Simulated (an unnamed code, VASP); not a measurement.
# One calculation of PbSO, two programs

Contents of INCAR:

```
PREC = Accurate ; ENCUT = 520
EDIFF = 1E-7 ; ISMEAR = 0
SIGMA = 0.01 ; LREAL = False
LASPH = True ; NELM = 80
ALGO = Normal ; ISIF = 2
LWAVE = False ; LCHARG = True
LDIPOL = True ; IDIPOL = 3
DIPOL = 0.5 0.5 0.306 ; GGA = CA
LELF = True ; LVHAR = True
LVACPOTAV = True ; NBANDS = 20
```

Contents of KPOINTS:

```
regular mesh
0
Gamma
  12 12 1
```

Contents of POSCAR:

```
PbSO
1.0
    3.6008601086      0.0000000000      0.0000000000
   -1.8004300543      3.1184363295      0.0000000000
    0.0000000000      0.0000000000     29.3658943288
Pb O S
1 1 1
Direct
    0.0000000000      0.0000000000      0.3136998290
    0.3333333333      0.6666666667      0.3459465917
    0.6666666667      0.3333333333      0.2597875219
```

Input for the unnamed code:

```yaml
crystal:
  lattice:
    - [3.6008601086, 0.0, 0.0]
    - [-1.8004300543, 3.1184363295, 0.0]
    - [0.0, 0.0, 29.3658943288]
  atoms:
    - { symbol: Pb, position: [0.0, 0.0, 0.313699829] }
    - { symbol: O, position: [0.3333333333, 0.6666666667, 0.3459465917] }
    - { symbol: S, position: [0.6666666667, 0.3333333333, 0.2597875219] }
  periodic: [true, true, false]
kpoints:
  mp_grid: { grid: [12, 12, 1] }
  band_path:
    path: [[0.0, 0.0, 0.0], [0.5, 0.0, 0.0], [0.3333333333, 0.3333333333, 0.0]]
    npoints: 1
hamiltonian:
  xc: lda
scf:
  occupations: { method: fixed }
  n_extra_bands: 4
output:
  forces: true
  stress: true
  eigenvalues: true
```

Alike in both runs: task single point; functional LDA; k mesh 12 × 12 × 1; no spin polarisation.

|  | VASP | unnamed code |
| --- | --- | --- |
| version | VASP 6.6.1 | unnamed code |
| potentials or method | VASP PAW LDA potentials, release 64 (Pb_d, O, S) | plane waves, PAW |
| plane-wave cutoff (eV) | 520 | 420 |
| occupations | gaussian, width 0.01 eV | fixed |
| valence electrons in the cell | 26 | 26 |

```csv
,VASP,unnamed code,unnamed code less VASP
gap on the k mesh at the Fermi level (eV),0.15,0.14,-0.010
rms of the force components (eV/Å),0.094,0.096,+0.0029
```

LDA's correlation is that of Perdew and Zunger in VASP and of Perdew and Wang (1992) in the unnamed code. Atom by atom the forces differ by 0.016 eV/Å (rms over components).

Neither program's run includes spin-orbit coupling.

Time and hardware:

- unnamed code: 4.5 s of wall time on 4 threads of an Arm Neoverse V2, started by `dft run input.yaml --threads 4 --pin off --max-ram 5529MiB --backend cpu --events-out ev --progress --plain --runs-dir out`.

Each time is that of a single run on a host shared with other jobs, which can slow it. A time includes anything else that the run computed. The unnamed code was a development build. These times show the scale of the cost.
